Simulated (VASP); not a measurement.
Here is a VASP 6.6.1 calculation.

INCAR

```
PREC = Accurate
ENCUT = 600
EDIFF = 1E-6
ISMEAR = -1
SIGMA = 0.05
LREAL = False
LASPH = True
NELM = 120
ALGO = Normal
ISIF = 2
LWAVE = False
LCHARG = True
GGA = PE
LELF = True
LVHAR = True
NBANDS = 16
GGA_COMPAT = False
```

File KPOINTS:

```
regular mesh
0
Gamma
  17 17 17
```

Contents of POSCAR:

```
GaN
1.0
    0.0000000000      2.2278220451      2.2278220451
    2.2278220451      0.0000000000      2.2278220451
    2.2278220451      2.2278220451      0.0000000000
Ga N
1 1
Direct
    0.0000000000      0.0000000000      0.0000000000
    0.2500000000      0.2500000000      0.2500000000
```

Potentials or basis: VASP PAW PBE potentials, release 64 (Ga_d, N).

Run with:

```sh
$ cat potpaw_PBE.64/Ga_d/POTCAR potpaw_PBE.64/N/POTCAR > POTCAR
$ mpirun -np 1 vasp_std > vasp.out
```

Question: Estimate the band gap on the k mesh.

Answer: 1.95 eV.

Question: What does it give for the pressure?

Answer: 12.1 GPa.

Caveat: the cell stands under pressure; an odd mesh through Γ misses points on the zone boundary, where band edges can lie.

The PBE single point behind this (2 atoms in its input) needed 2.6 min of wall time on one MPI rank of Intel Xeon (Emerald Rapids). The host was shared, so the time is rough.
